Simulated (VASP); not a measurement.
A run of VASP 6.6.1 is set up as follows.

The input INCAR:

```
ALGO = Normal
EDIFF = 1E-6
ENCUT = 750
GGA_COMPAT = False
ISIF = 2
ISMEAR = 0
LASPH = True
LCHARG = True
LELF = True
LREAL = False
LVHAR = True
LWAVE = False
NBANDS = 13
NELM = 120
PREC = Accurate
SIGMA = 0.05
```

File KPOINTS:

```
k-points
0
Gamma
  10 10 10
```

POSCAR

```
Li2O
1.0
    0.0000000000      2.2467441969      2.2467441969
    2.2467441969      0.0000000000      2.2467441969
    2.2467441969      2.2467441969      0.0000000000
Li O
2 1
Direct
    0.2604150709      0.2395849291      0.2395849291
    0.7604150709      0.7395849291      0.7395849291
   -0.0090356387      0.0090356387      0.0090356387
```

Potentials or basis: VASP PAW LDA potentials, release 64 (Li_sv, O).

Command:

```sh
$ cat potpaw_LDA.64/Li_sv/POTCAR potpaw_LDA.64/O/POTCAR > POTCAR
$ mpirun -np 1 vasp_std > vasp.out
```

Q: What does it give for the largest force?

A: 0.555 eV/Å.

Q: What does it give for the band gap on the k mesh?

A: 4.92 eV, indirect (least direct gap 5.86 eV).

Forces in eV/Å, atoms in the order of the input:
```
Li   0.277  0.000  0.000
Li   0.277  0.000  0.000
O   -0.555  0.000  0.000
```

A k mesh can miss the band edges.

The LDA single point behind this (3 atoms in its input) needed 40 s (wall time) on one MPI rank of Intel Xeon 6975P-C. The host was shared, so the time is rough.
